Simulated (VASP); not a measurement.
Input of a VASP 6.6.1 run:

Contents of INCAR:

```
SYSTEM = Co
PREC = Accurate
ENCUT = 520
EDIFF = 1E-7
ISMEAR = -1
SIGMA = 0.1
LREAL = .FALSE.
LASPH = .TRUE.
NELM = 100
ALGO = Normal
ISIF = 2
LWAVE = .FALSE.
LCHARG = .FALSE.
GGA = PE
NBANDS = 20
```

File KPOINTS:

```
Automatic mesh
0
G
  11 11 15
  0 0 0
```

File POSCAR:

```
Co
1.0
    3.7464921180      0.0000000000      0.0000000000
   -1.8732460590      3.2445573492      0.0000000000
    0.0000000000      0.0000000000      2.2964420767
Co
3
Direct
    0.0000000000      0.0000000000      0.0000000000
    0.3333333333      0.6666666667      0.5000000000
    0.6666666667      0.3333333333      0.5000000000
```

Potentials or basis: VASP PAW PBE potentials, release 64 (Co).

Command:

```console
$ cat potpaw_PBE.64/Co/POTCAR > POTCAR
$ mpirun -np 1 vasp_std > vasp.out
```

**Question.** Estimate the band gap on the k mesh.

**Answer.** Zero (an odd number of electrons rules out a gap without spin polarisation).

**Question.** What does it give for the pressure?

**Answer.** 39.4 GPa.

Stress tensor (GPa, compression positive):
```
40.11  0.00  0.00
 0.00 40.11  0.00
 0.00  0.00 38.06
```

Caveat: the cell stands under pressure; the run has no spin polarisation. Spin polarisation is off, so any magnetic state and its effect on volume and gap are missing.

The PBE single point behind this (3 atoms in its input) took 1.8 min (wall time) on one MPI rank of AMD EPYC 7R43 (Zen 3). The host was shared with other jobs.
